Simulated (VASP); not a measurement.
# Si3N4 (P6_3/m) in VASP: single point with PBE

Aim: the single point of Si3N4 with PBE.

Program: VASP 6.6.1. These are calculated values, not measurements. Logs are shortened: lines on timing, memory, paths and dates and some standing lists are left out, and cuts for length are marked.

**1. The cell of the first run**

The structure is hexagonal, space group P6_3/m (No. 176). The conventional cell has a = 7.602 Å, b = 7.602 Å, c = 2.906 Å, α = 90.00°, β = 90.00°, γ = 120.00°. Si (site symmetry m) has 4 N at 1.73 to 1.74 Å within 2.3 Å. Within 2.3 Å of N (site symmetry m) lie 3 Si at 1.73 to 1.74 Å. Within 2.3 Å of N (site symmetry -6) lie 3 Si at 1.73 Å.

**2. Single point, PBE**

INCAR reads:

```
PREC = Accurate
ENCUT = 520
EDIFF = 1E-6
ISMEAR = -1
SIGMA = 0.02
LREAL = F
LASPH = T
NELM = 60
ALGO = Normal
ISIF = 2
LWAVE = F
LCHARG = T
GGA = PE
LELF = T
LVHAR = T
NBANDS = 45
```

KPOINTS reads:

```
Automatic mesh
0
Gamma
  4 4 10
```

POSCAR reads:

```
Si3N4
1.0
    7.6015000000      0.0000000000      0.0000000000
   -3.8007500000      6.5830921069      0.0000000000
    0.0000000000      0.0000000000      2.9061000000
Si N
6 8
Direct
    0.7679661370      0.1740793661      0.2500000000
    0.5938867710      0.7679661370      0.7500000000
    0.8259206339      0.5938867710      0.2500000000
    0.2320338630      0.8259206339      0.7500000000
    0.4061132290      0.2320338630      0.2500000000
    0.1740793661      0.4061132290      0.7500000000
    0.0299499402      0.3298830990      0.2500000000
    0.7000668412      0.0299499402      0.7500000000
    0.6701169010      0.7000668412      0.2500000000
    0.9700500598      0.6701169010      0.7500000000
    0.2999331588      0.9700500598      0.2500000000
    0.3298830990      0.2999331588      0.7500000000
    0.6666666667      0.3333333333      0.2500000000
    0.3333333333      0.6666666667      0.7500000000
```

Potentials or basis: VASP PAW PBE potentials, release 64 (Si, N).

Command:

```bash
cat potpaw_PBE.64/Si/POTCAR potpaw_PBE.64/N/POTCAR > POTCAR
mpirun -np 1 vasp_std > vasp.out
```

OUTCAR:

```text
PREC = Accurate
   ENCUT = 520
   EDIFF = 1E-6
   ISMEAR = -1
   LREAL = F
   LASPH = T
   NELM = 60
   ISIF = 2
   GGA = PE

 ion  position               nearest neighbor table
   1  0.768  0.174  0.250-  13 1.73   7 1.73   8 1.74   8 1.74   5 3.00   3 3.00   6 3.05   6 3.05
                             2 3.05   2 3.05
   2  0.594  0.768  0.750-  14 1.73   8 1.73   9 1.74   9 1.74   4 3.00   6 3.00   3 3.05   3 3.05
                             1 3.05   1 3.05
   3  0.826  0.594  0.250-  13 1.73   9 1.73  10 1.74  10 1.74   5 3.00   1 3.00   2 3.05   2 3.05
                             4 3.05   4 3.05
   4  0.232  0.826  0.750-  14 1.73  10 1.73  11 1.74  11 1.74   2 3.00   6 3.00   3 3.05   3 3.05
                             5 3.05   5 3.05
   5  0.406  0.232  0.250-  13 1.73  11 1.73  12 1.74  12 1.74   1 3.00   3 3.00   6 3.05   6 3.05
                             4 3.05   4 3.05
   6  0.174  0.406  0.750-  14 1.73  12 1.73   7 1.74   7 1.74   2 3.00   4 3.00   5 3.05   5 3.05
                             1 3.05   1 3.05
   7  0.030  0.330  0.250-   1 1.73   6 1.74   6 1.74
   8  0.700  0.030  0.750-   2 1.73   1 1.74   1 1.74
   9  0.670  0.700  0.250-   3 1.73   2 1.74   2 1.74
  10  0.970  0.670  0.750-   4 1.73   3 1.74   3 1.74
  11  0.300  0.970  0.250-   5 1.73   4 1.74   4 1.74
  12  0.330  0.300  0.750-   6 1.73   5 1.74   5 1.74
  13  0.667  0.333  0.250-   1 1.73   3 1.73   5 1.73
  14  0.333  0.667  0.750-   4 1.73   6 1.73   2 1.73

  LATTYP: Found a hexagonal cell.
 ALAT       =     7.6015000000
 C/A-ratio  =     0.3823061238

  Lattice vectors:

 A1 = (   7.6015000000,   0.0000000000,   0.0000000000)
 A2 = (  -3.8007500000,   6.5830921069,   0.0000000000)
 A3 = (   0.0000000000,   0.0000000000,   2.9061000000)

Analysis of symmetry for initial positions (statically):
=====================================================================
 Subroutine PRICEL returns:
 Original cell was already a primitive cell.

 Routine SETGRP: Setting up the symmetry group for a
 hexagonal supercell.

 Subroutine GETGRP returns: Found 12 space group operations
 (whereof  6 operations were pure point group operations)
 out of a pool of 24 trial point group operations.

The static configuration has the point symmetry S_6 .
 The point group associated with its full space group is C_6h.

Analysis of symmetry for dynamics (positions and initial velocities):
=====================================================================
 Subroutine PRICEL returns:
 Original cell was already a primitive cell.

 Routine SETGRP: Setting up the symmetry group for a
 hexagonal supercell.

 Subroutine GETGRP returns: Found 12 space group operations
 (whereof  6 operations were pure point group operations)
 out of a pool of 24 trial point group operations.

The dynamic configuration has the point symmetry S_6 .
 The point group associated with its full space group is C_6h.

 Subroutine INISYM returns: Found 12 space group operations
 (whereof  6 operations are pure point group operations),
 and found     1 'primitive' translations

----------------------------------------------------------------------------------------

                                     Primitive cell

  volume of cell :     145.4252

  direct lattice vectors                    reciprocal lattice vectors
     7.601500000  0.000000000  0.000000000     0.131552983  0.075952150  0.000000000
    -3.800750000  6.583092107  0.000000000     0.000000000  0.151904300  0.000000000
     0.000000000  0.000000000  2.906100000     0.000000000  0.000000000  0.344103782

  length of vectors
     7.601500000  7.601500000  2.906100000     0.151904300  0.151904300  0.344103782

  position of ions in fractional coordinates (direct lattice)
     0.767966137  0.174079366  0.250000000
     0.593886771  0.767966137  0.750000000
     0.825920634  0.593886771  0.250000000
     0.232033863  0.825920634  0.750000000
     0.406113229  0.232033863  0.250000000
     0.174079366  0.406113229  0.750000000
     0.029949940  0.329883099  0.250000000
     0.700066841  0.029949940  0.750000000
     0.670116901  0.700066841  0.250000000
     0.970050060  0.670116901  0.750000000
     0.299933159  0.970050060  0.250000000
     0.329883099  0.299933159  0.750000000
     0.666666667  0.333333333  0.250000000
     0.333333333  0.666666667  0.750000000

  ion indices of the primitive-cell ions
   primitive index   ion index
                 1           1
                 2           2
                 3           3
                 4           4
                 5           5
                 6           6
                 7           7
                 8           8
                 9           9
                10          10
                11          11
                12          12
                13          13
                14          14

----------------------------------------------------------------------------------------

 KPOINTS: Automatic mesh

Automatic generation of k-mesh.
 Grid dimensions read from file:
 generate k-points for:    4    4   10

 Generating k-lattice:

  Cartesian coordinates                     Fractional coordinates (reciprocal lattice)
     0.032888246  0.018988038  0.000000000     0.250000000  0.000000000  0.000000000
     0.000000000  0.037976075  0.000000000     0.000000000  0.250000000  0.000000000
     0.000000000  0.000000000  0.034410378     0.000000000  0.000000000  0.100000000

  Length of vectors
     0.037976075  0.037976075  0.034410378

  Shift w.r.t. Gamma in fractional coordinates (k-lattice)
     0.000000000  0.000000000  0.000000000

 Subroutine IBZKPT returns following result:
 ===========================================

 Found     24 irreducible k-points:

 Following reciprocal coordinates:
            Coordinates               Weight
  0.000000  0.000000  0.000000      1.000000
  0.250000 -0.000000  0.000000      6.000000
  0.500000 -0.000000  0.000000      3.000000
  0.250000  0.250000  0.000000      6.000000
  0.000000  0.000000  0.100000      2.000000
  0.250000 -0.000000  0.100000     12.000000
[... 16 lines left out ...]
  0.500000 -0.000000  0.500000      3.000000
  0.250000  0.250000  0.500000      6.000000
   k-points           NKPTS =     24   k-points in BZ     NKDIM =     24   number of bands    NBANDS=     45
   number of dos      NEDOS =    301   number of ions     NIONS =     14
   total plane-waves  NPLWV =  86400
   dimension x,y,z NGX =    60 NGY =   60 NGZ =   24
   dimension x,y,z NGXF=   120 NGYF=  120 NGZF=   48
   ions per type =               6   8
   NGX,Y,Z   is equivalent  to a cutoff of  13.12, 13.12, 13.73 a.u.
   NGXF,Y,Z  is equivalent  to a cutoff of  26.24, 26.24, 27.46 a.u.
 SYSTEM =  unknown system
   PREC   = accura    normal or accurate (medium, high low for compatibility)
   ISTART =      0    job   : 0-new  1-cont  2-samecut
   ICHARG =      2    charge: 1-file 2-atom 10-const
   ISPIN  =      1    spin polarized calculation?
   LNONCOLLINEAR =      F non collinear calculations
   LSORBIT =      F    spin-orbit coupling
   LASPH  =      T    aspherical Exc in radial PAW
   ENCUT  =  520.0 eV  38.22 Ry    6.18 a.u.  14.13 14.13  5.40*2*pi/ulx,y,z
   NELM   =     60;   NELMIN=  2; NELMDL= -5     # of ELM steps
   EDIFF  = 0.1E-05   stopping-criterion for ELM
   LREAL  =      F    real-space projection
   EDIFFG = 0.1E-04   stopping-criterion for IOM
   NSW    =      0    number of steps for IOM
   IBRION =     -1    ionic relax: 0-MD 1-quasi-New 2-CG
   NFREE  =      0    steps in history (QN), initial steepest desc. (CG)
   ISIF   =      2    stress and relaxation
   ISYM   =      2    0-nonsym 1-usesym 2-fastsym
   POTIM  = 0.5000    time-step for ionic-motion
   TEBEG  =    0.0;   TEEND  =   0.0 temperature during run
   PSTRESS=    0.0 pullay stress
   NELECT =      64.0000    total number of electrons
   NUPDOWN=      -1.0000    fix difference up-down
   EMIN   =  10.00;   EMAX   =-10.00  energy-range for DOS
   EFERMI =   0.00;   METHOD = LEGACY
   ISMEAR =    -1;   SIGMA  =   0.02  broadening in eV -4-tet -1-fermi 0-gaus
   EFERMI_NEDOS =   21; number of points for ismear=-14 and -15
   IALGO  =     38    algorithm
   IMIX   =      4    mixing-type and parameters
     AMIX     =   0.40;   BMIX     =  1.00
     AMIX_MAG =   1.60;   BMIX_MAG =  1.00
  volume/ion in A,a.u.               =      10.39        70.10
  Fermi-wavevector in a.u.,A,eV,Ry     =   1.245245  2.353172 21.097680  1.550636
  Thomas-Fermi vector in A             =   2.379476
   LORBIT       =      0    0 simple, 1 ext, 2 COOP (PROOUT), +10 PAW based schemes
   GGA     = PE    functional components
   LHFCALC =     F    Hartree Fock is set to
   AEXX    =    0.0000 exact exchange contribution
   IVDW    =     0    specifies the selected vdW correction
   LEPSILON=     F    determine dielectric tensor
   LRPA    =     F    only Hartree local field effects (RPA)
 non-spin polarized calculation
  energy-cutoff  :      520.00
  volume of cell :      145.43
 maximum number of plane-waves:      3965
 NGX is ok and might be reduce to    60

 number of electron      63.9999992 magnetization

 Free energy of the ion-electron system (eV)
  ---------------------------------------------------
  ext. energy  EPLUGINS =         0.00000000
  ---------------------------------------------------
  free energy    TOTEN  =      -114.48826255 eV

  energy without entropy =     -114.48826255  energy(sigma->0) =     -114.48826255

 E-fermi :   7.2362     XC(G=0): -10.8125

 val. band max:        6.7780195988   @ k =   0.0000   0.0000   0.2000
 cond. band min:      11.1033161032   @ k =   0.0000   0.0000   0.0000
 fundamental gap:      4.3252965044
 Fermi energy:         7.2361713557

 k-point     1 :       0.0000    0.0000    0.0000
  band No.  band energies     occupation
      1     -11.4529      2.00000
      2      -9.9885      2.00000
      3      -9.9885      2.00000
      4      -9.3445      2.00000
      5      -9.2168      2.00000
      6      -9.2168      2.00000
[... 36 lines left out ...]
     43      15.4926      0.00000
     44      16.3402      0.00000

 k-point     2 :       0.2500   -0.0000    0.0000
  band No.  band energies     occupation
      1     -11.3179      2.00000
      2     -10.3293      2.00000
      3     -10.0857      2.00000
      4      -9.6788      2.00000
      5      -9.0043      2.00000
      6      -8.5898      2.00000
[... 36 lines left out ...]
     43      15.2878      0.00000
     44      15.7804      0.00000

 k-point     3 :       0.5000   -0.0000    0.0000
  band No.  band energies     occupation
      1     -10.9947      2.00000
      2     -10.8358      2.00000
      3     -10.1590      2.00000
      4      -9.7293      2.00000
      5      -8.7719      2.00000
      6      -8.2929      2.00000
[... 976 lines left out ...]
     43      14.2488      0.00000
     44      14.2488      0.00000

 k-point    24 :       0.2500    0.2500    0.5000
  band No.  band energies     occupation
      1      -8.9330      2.00000
      2      -8.9330      2.00000
      3      -8.3304      2.00000
      4      -8.3304      2.00000
      5      -8.2891      2.00000
      6      -8.2891      2.00000
[... 36 lines left out ...]
     43      14.4212      0.00000
     44      14.4212      0.00000
 [bands above 44 left out]

------------------------ aborting loop because EDIFF is reached ----------------------------------------

  FORCE on cell =-STRESS in cart. coord.  units (eV):
  Direction    XX          YY          ZZ          XY          YZ          ZX
  --------------------------------------------------------------------------------------
  -------------------------------------------------------------------------------------
  Total        4.9818619      4.9818619      4.8249704     -0.0000000     -0.0000000      0.0000000
  in kB       54.8861132     54.8861132     53.1576100     -0.0000005     -0.0000000      0.0000000
  external PRESSURE =      54.3099455 kB  Pullay stress =       0.0000000 kB

 VOLUME and BASIS-vectors are now :
 -----------------------------------------------------------------------------
  energy-cutoff  :      520.00
  volume of cell :      145.43
      direct lattice vectors                 reciprocal lattice vectors
     7.601500000  0.000000000  0.000000000     0.131552983  0.075952150  0.000000000
    -3.800750000  6.583092107  0.000000000     0.000000000  0.151904300  0.000000000
     0.000000000  0.000000000  2.906100000     0.000000000  0.000000000  0.344103782

 POSITION                                       TOTAL-FORCE (eV/Angst)
 -----------------------------------------------------------------------------------
      5.17606      1.14598      0.72652        -0.012054     -0.006158      0.000000
      1.59558      5.05559      2.17957        -0.000695     -0.013518      0.000000
      4.02102      3.90961      0.72652         0.011360     -0.007361     -0.000000
     -1.37531      5.43711      2.17957         0.012054      0.006158     -0.000000
      2.20517      1.52750      0.72652         0.000695      0.013518      0.000000
     -0.22027      2.67348      2.17957        -0.011360      0.007361      0.000000
     -1.02614      2.17165      0.72652        -0.000091     -0.011516     -0.000000
      5.20773      0.19716      2.17957         0.009927     -0.005836      0.000000
      2.43311      4.60860      0.72652         0.010018      0.005679     -0.000000
      4.82689      4.41144      2.17957         0.000091      0.011516      0.000000
     -1.40698      6.38593      0.72652        -0.009927      0.005836      0.000000
      1.36764      1.97449      2.17957        -0.010018     -0.005679     -0.000000
      3.80075      2.19436      0.72652        -0.000000      0.000000     -0.000000
     -0.00000      4.38873      2.17957        -0.000000      0.000000      0.000000
 -----------------------------------------------------------------------------------
    total drift:                               -0.000001      0.000000     -0.000000

  FREE ENERGIE OF THE ION-ELECTRON SYSTEM (eV)
  ---------------------------------------------------
  free  energy   TOTEN  =      -114.4882625544 eV

  energy  without entropy=     -114.4882625544  energy(sigma->0) =     -114.48826255
```

Wall time 1.8 min (1 thread of Intel Xeon Platinum 8488C (Sapphire Rapids), shared host); peak memory 0.32 GiB.

Results:

- Free energy: -114.4883 eV
- Pressure: 5.4 GPa
- Largest force: 0.014 eV/Å
- Band gap on the k mesh: 4.33 eV (least direct gap 4.52 eV)

Forces on the atoms (eV/Å):
```
Si  -0.012 -0.006  0.000
Si  -0.001 -0.014  0.000
Si   0.011 -0.007  0.000
Si   0.012  0.006  0.000
Si   0.001  0.014  0.000
Si  -0.011  0.007  0.000
N    0.000 -0.012  0.000
N    0.010 -0.006  0.000
N    0.010  0.006  0.000
N    0.000  0.012  0.000
N   -0.010  0.006  0.000
N   -0.010 -0.006  0.000
N    0.000  0.000  0.000
N    0.000  0.000  0.000
```

Levels at points of the mesh, in eV from the valence-band top:
| k point | band 30 | band 31 | band 32 | band 33 | band 34 | band 35 |
| --- | --- | --- | --- | --- | --- | --- |
| (0.00, 0.00, 0.00) | -0.46 | -0.39 | -0.19 | 4.33 | 4.77 | 4.91 |
| (0.50, 0.00, 0.00) | -0.77 | -0.33 | -0.25 | 4.64 | 4.72 | 4.88 |
| (0.00, 0.00, 0.50) | -1.62 | -1.35 | -1.35 | 4.73 | 4.73 | 4.73 |
| (0.50, 0.00, 0.50) | -1.50 | -1.05 | -1.05 | 4.81 | 4.81 | 5.87 |

Caveat: the cell stands under pressure. A k mesh can miss the band edges.
